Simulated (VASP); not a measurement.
A run of VASP 6.6.1 is set up as follows.

Contents of INCAR:

```
SYSTEM = Al2GaAs3
ALGO = Normal
EDIFF = 1E-7
EDIFFG = -0.001
ENCUT = 500
GGA = PE
GGA_COMPAT = .False.
IBRION = 2
ISIF = 3
ISMEAR = 0
LASPH = .True.
LCHARG = .False.
LREAL = .False.
LWAVE = .False.
NELM = 120
NELMIN = 4
NSW = 80
PREC = Accurate
SIGMA = 0.01
```

Contents of KPOINTS:

```
k-points
0
Gamma
  12 12 4
  0 0 0
```

The input POSCAR:

```
Al2GaAs3
1.0
    4.0539518820     -0.0000000289      0.0000000000
   -2.0269759160      3.5108253300      0.0000000000
    0.0000000000      0.0000000000      9.9348302000
Al Ga As
2 1 3
Direct
    0.0000000000      0.0000000000      0.0003610000
    0.6666666667      0.3333333333      0.3333870000
    0.3333333333      0.6666666667      0.6662490000
    0.0000000000      0.0000000000      0.7508200000
    0.3333333333      0.6666666667      0.4158240000
    0.6666666667      0.3333333333      0.0833590000
```

Potentials or basis: VASP PAW PBE potentials, release 64 (Al, Ga_d, As).

Launch:

```sh
$ cat potpaw_PBE.64/Al/POTCAR potpaw_PBE.64/Ga_d/POTCAR potpaw_PBE.64/As/POTCAR > POTCAR
$ mpirun -np 1 vasp_std > vasp.out
```

Problem. Estimate the relaxed volume.

Solution. 23.63 Å³/atom.

Problem. Predict the relaxed cell.

Solution. a = 4.058 Å, b = 4.058 Å, c = 9.938 Å, α = 90.00°, β = 90.00°, γ = 120.00°.

Problem. What does it give for the space group after relaxing (to 0.1 Å)?

Solution. P3m1 (No. 156).

Final structure:
```
CELL_PARAMETERS angstrom
4.05844 0.00000 0.00000
-2.02922 3.51471 0.00000
0.00000 0.00000 9.93800
ATOMIC_POSITIONS crystal
Al 0.00000 0.00000 0.00044
Al 0.66667 0.33333 0.33346
Ga 0.33333 0.66667 0.66633
As 0.00000 0.00000 0.75076
As 0.33333 0.66667 0.41571
As 0.66667 0.33333 0.08328
```

The PBE cell relaxation behind this (6 atoms in its input) took 22 min (wall time) on one MPI rank of Intel Xeon 8259CL. The host was shared, so the time is rough.
